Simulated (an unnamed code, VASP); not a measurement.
## Two plane-wave programs on Ga

Contents of INCAR:

```
  PREC = Accurate
  ENCUT = 520
  EDIFF = 1E-6
  ISMEAR = 0
  SIGMA = 0.1
  LREAL = F
  LASPH = T
  NELM = 60
  ALGO = Normal
  ISIF = 2
  LWAVE = F
  LCHARG = F
  GGA = PS
  NBANDS = 20
```

The input KPOINTS:

```
Automatic mesh
0
Gamma
  8 8 8
```

The input POSCAR:

```
Ga
1.0
   -2.5464365500      2.5464365500      1.3900703200
    2.5464365500     -2.5464365500      1.3900703200
    2.5464365500      2.5464365500     -1.3900703200
Ga
2
Direct
    0.0000000000      0.0000000000      0.0000000000
    0.7500000000      0.2500000000      0.5000000000
```

Input for the unnamed code:

```yaml
crystal:
  lattice:
    - [-2.54643655, 2.54643655, 1.39007032]
    - [2.54643655, -2.54643655, 1.39007032]
    - [2.54643655, 2.54643655, -1.39007032]
  atoms:
    - { symbol: Ga, position: [0.0, 0.0, 0.0] }
    - { symbol: Ga, position: [0.75, 0.25, 0.5] }
basis:
  ecutwfc: 420
kpoints:
  mp_grid: { grid: [8, 8, 8] }
hamiltonian:
  xc: pbesol
scf:
  occupations: { method: gaussian, width: 0.1 }
output:
  forces: true
  stress: true
  eigenvalues: true
```

Alike in both runs: task single point; functional PBEsol; k mesh 8 × 8 × 8; occupations gaussian, width 0.1 eV; no spin polarisation.

|  | VASP | unnamed code |
| --- | --- | --- |
| version | VASP 6.6.1 | unnamed code |
| potentials or method | VASP PAW PBE potentials, release 64 (Ga_d) | scalar-relativistic, plane waves, PAW |
| plane-wave cutoff (eV) | 520 | 420 |
| valence electrons in the cell | 26 | 26 |

```csv
,VASP,unnamed code,unnamed code less VASP
gap on the k mesh at the Fermi level (eV),none,none,-
pressure (GPa),1.0,1.0,+0.06
"traceless stress, the component that is largest in VASP (GPa)",-4.67,-4.67,-0.005
```

VASP's potentials were made for PBE, not for PBEsol. A gap of «none» marks a metal or a gap that the smearing closes.

Cost of the runs:

- unnamed code: 2.6 s of wall time on 1 thread of an Intel Xeon at 2.7 GHz, started by `dft run input.yaml --threads 1 --pin off --max-ram 2560MiB --backend cpu --events-out ev --progress --plain --runs-dir out`.

Each time is that of a single run on a shared host, so it is rough. A run may also have computed things that aren't shown. The unnamed code was a development build. These times show the scale of the cost.
